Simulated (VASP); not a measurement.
A run of VASP 6.6.1 is set up as follows.

INCAR

```
SYSTEM = HClF2
ALGO = Normal ; EDIFF = 1E-6
ENCUT = 520 ; GGA = PE
ISIF = 2 ; ISMEAR = 0
IVDW = 12 ; LASPH = .TRUE.
LCHARG = .FALSE. ; LREAL = .FALSE.
LWAVE = .FALSE. ; NBANDS = 19
NELM = 60 ; PREC = Accurate
SIGMA = 0.02
```

The input KPOINTS:

```
k-points
0
G
  12 12 6
  0 0 0
```

POSCAR

```
HClF2
1.0
    3.7331780305      0.0000000000      0.0000000000
   -1.8665890152      3.2330270112      0.0000000000
    0.0000000000      0.0000000000      6.0514947845
H Cl F
1 1 2
Direct
    0.0000000000      0.0000000000      0.5000000000
    0.0000000000      0.0000000000      0.0000000000
    0.0000000000      0.0000000000      0.3128186791
    0.0000000000      0.0000000000      0.6871813209
```

Potentials or basis: VASP PAW PBE potentials, release 64 (H, Cl, F).

Run with:

```console
$ cat potpaw_PBE.64/H/POTCAR potpaw_PBE.64/Cl/POTCAR potpaw_PBE.64/F/POTCAR > POTCAR
$ mpirun -np 1 vasp_std > vasp.out
```

Task: Predict the dispersion energy per atom.

Result: -0.048 eV.

Task: Predict the largest force.

Result: 0.084 eV/Å.

Forces on the atoms (eV/Å):
```
H    0.000  0.000  0.000
Cl   0.000  0.000  0.000
F    0.000  0.000 -0.084
F    0.000  0.000  0.084
```

The PBE+D3(BJ) single point behind this (4 atoms in its input) took 42 s on one MPI rank of Intel Xeon 6975P-C (Granite Rapids). The host was shared with other jobs, which can slow a run.
